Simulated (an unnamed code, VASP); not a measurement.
**One calculation of Ir, two programs**

```
Ir
1.0
     0.00000    1.91970    1.91970
     1.91970    0.00000    1.91970
     1.91970    1.91970    0.00000
Ir
1
Direct
  0.00000 0.00000 0.00000
```

Alike in both runs: task single point; functional LDA; k mesh 8 × 8 × 8; occupations gaussian, width 0.1 eV; no spin polarisation.

|  | VASP | unnamed code |
| --- | --- | --- |
| version | VASP 6.6.1 | unnamed code |
| potentials or method | VASP PAW LDA potentials, release 64 (Ir), cutoff 500 eV | scalar-relativistic, plane waves, PAW |
| valence electrons in the cell | 9 | 17 |

```tsv
	VASP	unnamed code	unnamed code less VASP
gap on the k mesh at the Fermi level (eV)	none	none	-
pressure (GPa)	-4.8	-7.1	-2.32
```

LDA's correlation is that of Perdew and Zunger in VASP and of Perdew and Wang (1992) in the unnamed code. A gap of «none» marks a metal or a gap that the smearing closes. VASP's potentials hold 9 valence electrons a cell and the unnamed code's 17, so a difference there can come from the potentials and not from the codes.

Neither program's run includes spin-orbit coupling.

Run times:

- unnamed code: 0.73 s of wall time on 1 thread of an Intel Xeon Platinum 8223CL (Skylake/Cascade Lake), started by `dft run input.yaml --threads 1 --pin off --max-ram 2048MiB --backend cpu --events-out ev --progress --plain --runs-dir out`.

Each run was timed once on a host shared with other jobs, which can slow it. A run may also have computed things that aren't shown. The unnamed code was a development build. These times show the scale of the cost.
